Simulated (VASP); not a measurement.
KBr:

```
K Br
1.0
     0.00000    3.68830    3.68830
     3.68830    0.00000    3.68830
     3.68830    3.68830    0.00000
K Br
1 1
Direct
  0.00000 0.00000 0.00000
  0.25000 0.25000 0.25000
```

Base run:

```yaml
Program: VASP 6.6.1
Functional: PBE0
Potentials_or_basis: VASP PAW PBE potentials, release 64 (K_sv, Br)
Cutoff: 520 eV
k_mesh: 4 × 4 × 4
Occupations: gaussian, width 0.01 eV
Spin: no spin polarisation
```

Its results: band gap on the k mesh 6.13 eV (least direct gap 6.14 eV); pressure 0.1 GPa.

Problem. After a change of settings the same cell gave: band gap on the k mesh 4.28 eV (least direct gap 4.30 eV); pressure 0.3 GPa. Which change was it?
A. functional from PBE0 to r2SCAN; further incar settings from ALGO = Normal; EDIFF = 1e-07; NBANDS = 15 to ALGO = Normal; EDIFF = 1e-06; NBANDS = 15
B. functional from PBE0 to PBE
C. functional from PBE0 to HSE06; further incar settings from ALGO = Normal; EDIFF = 1e-07; NBANDS = 15 to ALGO = Normal; EDIFF = 1e-06; NBANDS = 15

Solution. B.

Caveats: the structure was generated, so it needn't be the stable form of KBr; the PAW data sets were made with another functional, which shifts forces and pressure a little (at least some runs).

Wall time of the runs with 2 atoms in the input: PBE single point (2 runs), 15 to 16 s each; r2SCAN single point, 50 s; PBE0 single point, 11 min; HSE06 single point, 11 min. They ran on one MPI rank of Intel Xeon Platinum 8259CL (Skylake/Cascade Lake). The times give a sense of scale, and aren't a controlled comparison. The hosts were shared, so the times are rough.
